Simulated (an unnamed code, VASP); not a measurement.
Given: the input of a run of the unnamed code on LiF.

input.yaml

```yaml
crystal:
  lattice:
    - [3.0609398175, 0.0, 0.0]
    - [-1.5304699087, 2.6508516414, 0.0]
    - [0.0, 0.0, 4.80732457]
  atoms:
    - { symbol: F, position: [0.659126, 0.34355, 0.497478] }
    - { symbol: F, position: [0.32841, 0.673037, 0.998593] }
    - { symbol: Li, position: [0.668906, 0.330603, 0.893092] }
    - { symbol: Li, position: [0.348878, 0.671612, 0.375078] }
hamiltonian:
  xc: pbe
  pseudopotentials: { kind: paw }
kpoints:
  mp_grid: { grid: [10, 10, 6] }
scf:
  occupations: { method: fermi_dirac, width: 0.05 }
output:
  forces: true
  stress: true
  eigenvalues: true
```

Potentials or basis: unnamed-code PAW.

Command:

```sh
$ dft run input.yaml --threads 2 --pin off --max-ram 5120MiB --backend cpu --events-out ev --progress --plain --runs-dir out
```

Task: Set up the same calculation for VASP 6.6.1. Potentials there: VASP PAW PBE potentials, release 64 (F, Li_sv).

Result: As run (the cutoff follows the program's own potentials):

File INCAR:

```
ALGO = Normal ; EDIFF = 1E-7
ENCUT = 520 ; GGA = PE
ISIF = 2 ; ISMEAR = -1
LASPH = T ; LCHARG = T
LELF = T ; LREAL = F
LVHAR = T ; LWAVE = F
NBANDS = 18 ; NELM = 60
PREC = Accurate ; SIGMA = 0.05
```

File KPOINTS:

```
k-points
0
Gamma
  10 10 6
```

POSCAR

```
LiF
1.0
    3.0609398175      0.0000000000      0.0000000000
   -1.5304699087      2.6508516414      0.0000000000
    0.0000000000      0.0000000000      4.8073245700
F Li
2 2
Direct
    0.6591260000      0.3435500000      0.4974780000
    0.3284100000      0.6730370000      0.9985930000
    0.6689060000      0.3306030000      0.8930920000
    0.3488780000      0.6716120000      0.3750780000
```

Potentials or basis: VASP PAW PBE potentials, release 64 (F, Li_sv).

Command:

```console
$ cat potpaw_PBE.64/F/POTCAR potpaw_PBE.64/Li_sv/POTCAR > POTCAR
$ mpirun -np 1 vasp_std > vasp.out
```

Both were run:

|  | VASP | unnamed code | unnamed code less VASP |
| --- | --- | --- | --- |
| gap on the k mesh at the Fermi level (eV) | 7.89 | 7.90 | +0.014 |
| least direct gap on the mesh (eV) | 7.89 | 7.90 | +0.014 |
| rms of the force components (eV/Å) | 0.212 | 0.205 | -0.0071 |

Atom by atom the forces differ by 0.008 eV/Å (rms over components). The functional is the same, so the differences come from potentials, cutoffs and numerics.

Noted on VASP's run: the cutoff is under 1.25 times that of the potentials, so the pressure is a little rough.

Time and hardware:

- unnamed code: 5.3 s of wall time on 2 threads of an Arm Neoverse V2, started by `dft run input.yaml --threads 2 --pin off --max-ram 5120MiB --backend cpu --events-out ev --progress --plain --runs-dir out`.

Each time is that of a single run on a host shared with other jobs, which can slow it. A run may also have computed things that aren't shown. The unnamed code was a development build. These times show the scale of the cost.
